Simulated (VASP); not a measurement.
# Mn2ZnAs2 in VASP: single point with PBE

Aim: the single point of Mn2ZnAs2 with PBE.

Program: VASP 6.6.1. These are calculated values, not measurements. Logs are shortened: lines on timing, memory, paths and dates and some standing lists are left out, and cuts for length are marked.

### 1 The cell of the first run

The typed cell holds 5 atoms: a = 4.123 Å, b = 4.123 Å, c = 6.611 Å, α = 90.00°, β = 90.00°, γ = 120.00°.

### 2 Single point, PBE

Input file INCAR:

```
SYSTEM = Mn2ZnAs2
PREC = Accurate
ENCUT = 520
EDIFF = 1E-6
ISMEAR = -1
SIGMA = 0.1
LREAL = .FALSE.
LASPH = .TRUE.
NELM = 60
ALGO = Normal
ISIF = 2
LWAVE = .FALSE.
LCHARG = .FALSE.
GGA = PE
NBANDS = 32
```

Input file KPOINTS:

```
Automatic mesh
0
G
  9 9 5
  0 0 0
```

Input file POSCAR:

```
Mn2ZnAs2
1.0
    4.1234490000      0.0000000000      0.0000000000
   -2.0617250000      3.5710140000      0.0000000000
    0.0000000000      0.0000000000      6.6112000000
Mn As Zn
2 2 1
Direct
    0.3333000000      0.6667000000      0.3694400000
    0.6667000000      0.3333000000      0.6305600000
    0.3333000000      0.6667000000      0.7679300000
    0.6667000000      0.3333000000      0.2320700000
    0.0000000000      0.0000000000      0.0000000000
```

Potentials or basis: VASP PAW PBE potentials, release 64 (Mn_pv, As, Zn).

On the command line:

```sh
$ cat potpaw_PBE.64/Mn_pv/POTCAR potpaw_PBE.64/As/POTCAR potpaw_PBE.64/Zn/POTCAR > POTCAR
$ mpirun -np 1 vasp_std > vasp.out
```

OUTCAR:

```text
SYSTEM = Mn2ZnAs2
   PREC = Accurate
   ENCUT = 520
   EDIFF = 1E-6
   ISMEAR = -1
   LREAL = .FALSE.
   LASPH = .TRUE.
   NELM = 60
   ISIF = 2
   GGA = PE

 ion  position               nearest neighbor table
   1  0.333  0.667  0.369-   4 2.55   4 2.55   4 2.55   3 2.63   2 2.94   2 2.94   2 2.94
   2  0.667  0.333  0.631-   3 2.55   3 2.55   3 2.55   4 2.63   1 2.94   1 2.94   1 2.94
   3  0.333  0.667  0.768-   2 2.55   2 2.55   2 2.55   1 2.63   5 2.83   5 2.83   5 2.83
   4  0.667  0.333  0.232-   1 2.55   1 2.55   1 2.55   2 2.63   5 2.83   5 2.83   5 2.83
   5  0.000  0.000  0.000-   3 2.83   4 2.83   4 2.83   3 2.83   4 2.83   3 2.83

  LATTYP: Found a hexagonal cell.
 ALAT       =     4.1234490000
 C/A-ratio  =     1.6033179991

  Lattice vectors:

 A1 = (   4.1234490000,   0.0000000000,   0.0000000000)
 A2 = (  -2.0617250000,   3.5710140000,   0.0000000000)
 A3 = (   0.0000000000,   0.0000000000,   6.6112000000)

Analysis of symmetry for initial positions (statically):
=====================================================================
 Subroutine PRICEL returns:
 Original cell was already a primitive cell.

 Routine SETGRP: Setting up the symmetry group for a
 hexagonal supercell.

 Subroutine GETGRP returns: Found  4 space group operations
 (whereof  4 operations were pure point group operations)
 out of a pool of 24 trial point group operations.

The static configuration has the point symmetry C_2h.

Analysis of symmetry for dynamics (positions and initial velocities):
=====================================================================
 Subroutine PRICEL returns:
 Original cell was already a primitive cell.

 Routine SETGRP: Setting up the symmetry group for a
 hexagonal supercell.

 Subroutine GETGRP returns: Found  4 space group operations
 (whereof  4 operations were pure point group operations)
 out of a pool of 24 trial point group operations.

The dynamic configuration has the point symmetry C_2h.

 Subroutine INISYM returns: Found  4 space group operations
 (whereof  4 operations are pure point group operations),
 and found     1 'primitive' translations

----------------------------------------------------------------------------------------

                                     Primitive cell

  volume of cell :      97.3492

  direct lattice vectors                    reciprocal lattice vectors
     4.123449000  0.000000000  0.000000000     0.242515428  0.140016287  0.000000000
    -2.061725000  3.571014000  0.000000000     0.000000000  0.280032506  0.000000000
     0.000000000  0.000000000  6.611200000     0.000000000  0.000000000  0.151258470

  length of vectors
     4.123449000  4.123451341  6.611200000     0.280032665  0.280032506  0.151258470

  position of ions in fractional coordinates (direct lattice)
     0.333300000  0.666700000  0.369440000
     0.666700000  0.333300000  0.630560000
     0.333300000  0.666700000  0.767930000
     0.666700000  0.333300000  0.232070000
     0.000000000  0.000000000  0.000000000

  ion indices of the primitive-cell ions
   primitive index   ion index
                 1           1
                 2           2
                 3           3
                 4           4
                 5           5

----------------------------------------------------------------------------------------

 KPOINTS: Automatic mesh

Automatic generation of k-mesh.
 Grid dimensions read from file:
 generate k-points for:    9    9    5

 Generating k-lattice:

  Cartesian coordinates                     Fractional coordinates (reciprocal lattice)
     0.026946159  0.015557365  0.000000000     0.111111111  0.000000000  0.000000000
     0.000000000  0.031114723  0.000000000     0.000000000  0.111111111  0.000000000
     0.000000000  0.000000000  0.030251694     0.000000000  0.000000000  0.200000000

  Length of vectors
     0.031114741  0.031114723  0.030251694

  Shift w.r.t. Gamma in fractional coordinates (k-lattice)
     0.000000000  0.000000000  0.000000000

 Subroutine IBZKPT returns following result:
 ===========================================

 Found    115 irreducible k-points:

 Following reciprocal coordinates:
            Coordinates               Weight
  0.000000  0.000000  0.000000      1.000000
  0.111111  0.000000  0.000000      4.000000
 -0.111111  0.111111  0.000000      2.000000
  0.222222  0.000000  0.000000      4.000000
 -0.222222  0.222222  0.000000      2.000000
  0.333333  0.000000  0.000000      4.000000
[... 16 lines left out ...]
 -0.222222 -0.444444  0.000000      4.000000
  0.444444  0.333333  0.000000      4.000000
 [... further k-points ...]
   k-points           NKPTS =    115   k-points in BZ     NKDIM =    115   number of bands    NBANDS=     32
   number of dos      NEDOS =    301   number of ions     NIONS =      5
   total plane-waves  NPLWV =  51200
   dimension x,y,z NGX =    32 NGY =   32 NGZ =   50
   dimension x,y,z NGXF=    64 NGYF=   64 NGZF=  100
   ions per type =               2   2   1
   NGX,Y,Z   is equivalent  to a cutoff of  12.90, 12.90, 12.57 a.u.
   NGXF,Y,Z  is equivalent  to a cutoff of  25.80, 25.80, 25.15 a.u.
 SYSTEM =  Mn2ZnAs2
   PREC   = accura    normal or accurate (medium, high low for compatibility)
   ISTART =      0    job   : 0-new  1-cont  2-samecut
   ICHARG =      2    charge: 1-file 2-atom 10-const
   ISPIN  =      1    spin polarized calculation?
   LNONCOLLINEAR =      F non collinear calculations
   LSORBIT =      F    spin-orbit coupling
   LASPH  =      T    aspherical Exc in radial PAW
   ENCUT  =  520.0 eV  38.22 Ry    6.18 a.u.   7.67  7.67 12.29*2*pi/ulx,y,z
   NELM   =     60;   NELMIN=  2; NELMDL= -5     # of ELM steps
   EDIFF  = 0.1E-05   stopping-criterion for ELM
   LREAL  =      F    real-space projection
   EDIFFG = 0.1E-04   stopping-criterion for IOM
   NSW    =      0    number of steps for IOM
   IBRION =     -1    ionic relax: 0-MD 1-quasi-New 2-CG
   NFREE  =      0    steps in history (QN), initial steepest desc. (CG)
   ISIF   =      2    stress and relaxation
   ISYM   =      2    0-nonsym 1-usesym 2-fastsym
   POTIM  = 0.5000    time-step for ionic-motion
   TEBEG  =    0.0;   TEEND  =   0.0 temperature during run
   PSTRESS=    0.0 pullay stress
   NELECT =      48.0000    total number of electrons
   NUPDOWN=      -1.0000    fix difference up-down
   EMIN   =  10.00;   EMAX   =-10.00  energy-range for DOS
   EFERMI =   0.00;   METHOD = LEGACY
   ISMEAR =    -1;   SIGMA  =   0.10  broadening in eV -4-tet -1-fermi 0-gaus
   EFERMI_NEDOS =   21; number of points for ismear=-14 and -15
   IALGO  =     38    algorithm
   IMIX   =      4    mixing-type and parameters
     AMIX     =   0.40;   BMIX     =  1.00
     AMIX_MAG =   1.60;   BMIX_MAG =  1.00
  volume/ion in A,a.u.               =      19.47       131.39
  Fermi-wavevector in a.u.,A,eV,Ry     =   1.293335  2.444049 22.758681  1.672716
  Thomas-Fermi vector in A             =   2.424987
   LORBIT       =      0    0 simple, 1 ext, 2 COOP (PROOUT), +10 PAW based schemes
   GGA     = PE    functional components
   LHFCALC =     F    Hartree Fock is set to
   AEXX    =    0.0000 exact exchange contribution
   IVDW    =     0    specifies the selected vdW correction
   LEPSILON=     F    determine dielectric tensor
   LRPA    =     F    only Hartree local field effects (RPA)
 non-spin polarized calculation
  energy-cutoff  :      520.00
  volume of cell :       97.35
 maximum number of plane-waves:      2653
   NGX = 15   NGY = 15   NGZ = 25

 number of electron      48.0000008 magnetization

 Free energy of the ion-electron system (eV)
  ---------------------------------------------------
  ext. energy  EPLUGINS =         0.00000000
  ---------------------------------------------------
  free energy    TOTEN  =       -26.05113873 eV

  energy without entropy =      -25.73006443  energy(sigma->0) =      -25.89060158

 E-fermi :   4.3536     XC(G=0): -10.4394

 val. band max:        4.3525661856   @ k =   0.0000   0.0000   0.2000
 cond. band min:       4.3578375244   @ k =   0.2222   0.0000   0.2000
 fundamental gap:      0.0052713389
 Fermi energy:         4.3535954175

 k-point     1 :       0.0000    0.0000    0.0000
  band No.  band energies     occupation
      1     -43.4071      2.00000
      2     -43.4071      2.00000
      3     -43.3795      2.00000
      4     -43.3795      2.00000
      5     -43.3101      2.00000
      6     -43.2818      2.00000
[... 24 lines left out ...]
     31       7.5200      0.00000
     32       9.4691      0.00000

 k-point     2 :       0.1111    0.0000    0.0000
  band No.  band energies     occupation
      1     -43.4075      2.00000
      2     -43.4071      2.00000
      3     -43.3808      2.00000
      4     -43.3792      2.00000
      5     -43.3088      2.00000
      6     -43.2822      2.00000
[... 24 lines left out ...]
     31       7.9407      0.00000
     32       8.7720      0.00000

 k-point     3 :      -0.1111    0.1111    0.0000
  band No.  band energies     occupation
      1     -43.4076      2.00000
      2     -43.4070      2.00000
      3     -43.3808      2.00000
      4     -43.3792      2.00000
      5     -43.3088      2.00000
      6     -43.2822      2.00000
[... 24 lines left out ...]
     31       7.9407      0.00000
     32       8.7724      0.00000

 k-point     4 :       0.2222    0.0000    0.0000
  band No.  band energies     occupation
      1     -43.4086      2.00000
      2     -43.4069      2.00000
      3     -43.3842      2.00000
      4     -43.3784      2.00000
      5     -43.3054      2.00000
      6     -43.2834      2.00000
[... 24 lines left out ...]
     31       7.7148      0.00000
     32       8.9908      0.00000

 k-point     5 :      -0.2222    0.2222    0.0000
  band No.  band energies     occupation
      1     -43.4086      2.00000
      2     -43.4068      2.00000
      3     -43.3842      2.00000
      4     -43.3784      2.00000
      5     -43.3054      2.00000
      6     -43.2834      2.00000
[... 584 lines left out ...]
     31       9.2644      0.00000
     32       9.4115      0.00000

 k-point    22 :       0.3333    0.2222    0.0000
  band No.  band energies     occupation
      1     -43.4121      2.00000
      2     -43.4023      2.00000
      3     -43.3944      2.00000
      4     -43.3763      2.00000
      5     -43.2952      2.00000
      6     -43.2892      2.00000
[... 24 lines left out ...]
     31       9.4733      0.00000
     32       9.9313      0.00000

 k-point    23 :      -0.2222   -0.4444    0.0000
  band No.  band energies     occupation
      1     -43.4122      2.00000
      2     -43.4023      2.00000
      3     -43.3945      2.00000
      4     -43.3763      2.00000
      5     -43.2952      2.00000
      6     -43.2892      2.00000
[... 24 lines left out ...]
     31       9.4731      0.00000
     32       9.9315      0.00000

 k-point    24 :       0.4444    0.3333    0.0000
  band No.  band energies     occupation
      1     -43.4122      2.00000
      2     -43.4022      2.00000
      3     -43.3945      2.00000
      4     -43.3763      2.00000
      5     -43.2952      2.00000
      6     -43.2892      2.00000
[... 24 lines left out ...]
     31       9.4735      0.00000
     32       9.9313      0.00000

 [... further k-points ...]

------------------------ aborting loop because EDIFF is reached ----------------------------------------

  FORCE on cell =-STRESS in cart. coord.  units (eV):
  Direction    XX          YY          ZZ          XY          YZ          ZX
  --------------------------------------------------------------------------------------
  -------------------------------------------------------------------------------------
  Total       -9.2476864     -9.2458875    -10.9446280      0.0015700     -0.0010100      0.0017492
  in kB     -152.1987900   -152.1691843   -180.1271225      0.0258388     -0.0166230      0.0287888
  external PRESSURE =    -161.4983656 kB  Pullay stress =       0.0000000 kB

 VOLUME and BASIS-vectors are now :
 -----------------------------------------------------------------------------
  energy-cutoff  :      520.00
  volume of cell :       97.35
      direct lattice vectors                 reciprocal lattice vectors
     4.123449000  0.000000000  0.000000000     0.242515428  0.140016287  0.000000000
    -2.061725000  3.571014000  0.000000000     0.000000000  0.280032506  0.000000000
     0.000000000  0.000000000  6.611200000     0.000000000  0.000000000  0.151258470

 POSITION                                       TOTAL-FORCE (eV/Angst)
 -----------------------------------------------------------------------------------
     -0.00021      2.38080      2.44244         0.001650     -0.000952      0.851261
      2.06193      1.19022      4.16876        -0.001650      0.000952     -0.851261
     -0.00021      2.38080      5.07694         0.001422     -0.000821     -1.950837
      2.06193      1.19022      1.53426        -0.001422      0.000821      1.950837
      0.00000      0.00000      0.00000        -0.000000      0.000000      0.000000
 -----------------------------------------------------------------------------------
    total drift:                               -0.000000      0.000000      0.000000

  FREE ENERGIE OF THE ION-ELECTRON SYSTEM (eV)
  ---------------------------------------------------
  free  energy   TOTEN  =       -26.0511387318 eV

  energy  without entropy=      -25.7300644338  energy(sigma->0) =      -25.89060158
```

Wall time 3.9 min (1 thread of AMD EPYC 9R45 (Zen 5), shared host); peak memory 0.44 GiB.

What came out:

* Free energy: -26.0511 eV
* Pressure: -16.1 GPa
* Largest force: 1.951 eV/Å
* Band gap on the k mesh: zero (bands 24 and 25 overlap by 0.21 eV)

Forces in eV/Å, atoms in the order of the input:
```
Mn   0.002 -0.001  0.851
Mn  -0.002  0.001 -0.851
As   0.001 -0.001 -1.951
As  -0.001  0.001  1.951
Zn   0.000  0.000  0.000
```

Stress tensor (GPa, compression positive):
```
-15.22   0.00   0.00
  0.00 -15.22   0.00
  0.00   0.00 -18.01
```

Caveat: the cell stands under tension; the run has no spin polarisation; forces of over 1 eV/Å act on the atoms, so gaps and moduli don't describe the material at rest.
